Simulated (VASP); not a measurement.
Write the native input for VASP 6.6.1 that does the following.

| Item | Value |
| --- | --- |
| Task | single point |
| Functional | PBEsol |
| Dispersion | D3(BJ) |
| Potentials or basis | VASP PAW PBE potentials, release 64 (S, Mo_sv, Se) |
| Cutoff | 400 eV |
| k mesh | 12 × 12 × 1 |
| Occupations | gaussian, width 0.04 eV |
| Spin | no spin polarisation |
| Dipole correction | yes |
| Further INCAR settings | ALGO = Normal; EDIFF = 1e-06; NBANDS = 20; NELMDL = -8 |

The structure of MoSeS lies in POSCAR:

```
MoSeS
1.0
    3.2249215718      0.0000000000      0.0000000000
   -1.6124607859      2.7928640064      0.0000000000
    0.0000000000      0.0000000000     24.5200000000
S Mo Se
1 1 1
Direct
    0.6666666667      0.3333333333      0.5645610036
    0.3333333333      0.6666666667      0.6260063466
    0.6666666667      0.3333333333      0.6948107484
```

The input as run:

INCAR

```
  PREC = Accurate
  ENCUT = 400
  EDIFF = 1E-6
  ISMEAR = 0
  SIGMA = 0.04
  LREAL = False
  LASPH = True
  NELM = 120
  ALGO = Normal
  ISIF = 2
  LWAVE = False
  LCHARG = False
  LDIPOL = True
  IDIPOL = 3
  DIPOL = 0.5 0.5 0.628
  GGA = PS
  IVDW = 12
  NBANDS = 20
  GGA_COMPAT = False
  NELMDL = -8
```

KPOINTS

```
regular mesh
0
Gamma
  12 12 1
```

Potentials or basis: VASP PAW PBE potentials, release 64 (S, Mo_sv, Se).

Run with:

```bash
$ cat potpaw_PBE.64/S/POTCAR potpaw_PBE.64/Mo_sv/POTCAR potpaw_PBE.64/Se/POTCAR > POTCAR
$ mpirun -np 1 vasp_std > vasp.out
```

It gave:

| Quantity | Value |
| --- | --- |
| Largest force | 0.132 eV/Å |
| Band gap on the k mesh | 1.57 eV (least direct gap 1.62 eV) |
| Dispersion energy per atom | -0.263 eV |

Caveat: the PAW data sets were made with another functional, which shifts forces and pressure a little.

It took 3.9 min on 1 thread of AMD EPYC 7R13, on a shared host, peak memory 0.27 GiB.
